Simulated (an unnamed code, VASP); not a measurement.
# One calculation of MoS2, two programs

The input INCAR:

```
SYSTEM = MoS2
ALGO = Normal
EDIFF = 1E-6
ENCUT = 520
GGA = PE
ISIF = 2
ISMEAR = 0
IVDW = 12
LASPH = .True.
LCHARG = .False.
LREAL = .False.
LWAVE = .False.
NBANDS = 20
NELM = 100
PREC = Accurate
SIGMA = 0.15
```

The input KPOINTS:

```
k-points
0
Gamma
  18 18 18
  0 0 0
```

POSCAR

```
MoS2
1.0
    1.5177361590      0.8762653800      6.3498186067
   -1.5177361590      0.8762653800      6.3498186067
    0.0000000000     -1.7525307600      6.3498186067
Mo S
1 2
Direct
    0.0000000000      0.0000000000      0.0000000000
    0.7563304588      0.7563304588      0.7563304588
    0.2436695412      0.2436695412      0.2436695412
```

Input for the unnamed code:

```yaml
crystal:
  lattice:
    - [1.517736159, 0.87626538, 6.3498186067]
    - [-1.517736159, 0.87626538, 6.3498186067]
    - [0.0, -1.75253076, 6.3498186067]
  atoms:
    - { symbol: Mo, position: [0.0, 0.0, 0.0] }
    - { symbol: S, position: [0.7563304588, 0.7563304588, 0.7563304588] }
    - { symbol: S, position: [0.2436695412, 0.2436695412, 0.2436695412] }
basis:
  ecutwfc: 420
kpoints:
  mp_grid: { grid: [18, 18, 18] }
hamiltonian:
  xc: pbe
  dispersion: d3bj
scf:
  occupations: { method: gaussian, width: 0.15 }
output:
  forces: true
  stress: true
  eigenvalues: true
```

Alike in both runs: task single point; functional PBE; dispersion D3(BJ); k mesh 18 × 18 × 18; occupations gaussian, width 0.15 eV; no spin polarisation.

```csv
,VASP,unnamed code
version,VASP 6.6.1,unnamed code
potentials or method,"VASP PAW PBE potentials, release 64 (Mo_sv, S)","scalar-relativistic, plane waves, PAW"
plane-wave cutoff (eV),520,420
valence electrons in the cell,26,26
```

The unnamed code gave:

| Item | Value |
| --- | --- |
| gap on the k mesh at the Fermi level (eV) | none |
| pressure (GPa) | -1.7 |
| traceless stress, the component that is largest in VASP (GPa) | -9.27 |
| rms of the force components (eV/Å) | 0.410 |

**Question.** What did VASP give for the same quantities?

**Answer.** gap on the k mesh at the Fermi level (eV): none; pressure (GPa): -1.8; traceless stress, the component that is largest in VASP (GPa): -9.32; rms of the force components (eV/Å): 0.415.

Atom by atom the forces differ by 0.004 eV/Å (rms over components). A gap of «none» marks a metal or a gap that the smearing closes.

Run times:

|  | unnamed code | VASP |
| --- | --- | --- |
| wall time | 7.5 s | not given |
| run on | 1 thread | 1 core |
| processor | AMD EPYC 9R45 (Zen 5) | Intel Xeon Platinum 8259CL (Skylake/Cascade Lake) |
| launch command | `dft run input.yaml --threads 1 --pin off --max-ram 2560MiB --backend cpu --events-out ev --progress --plain --runs-dir out` | `mpirun -np 1 vasp_std > vasp.out` |

Each run was timed once on a shared host, so it is rough. A time includes anything else that the run computed. The unnamed code was a development build. These times show the scale of the cost.
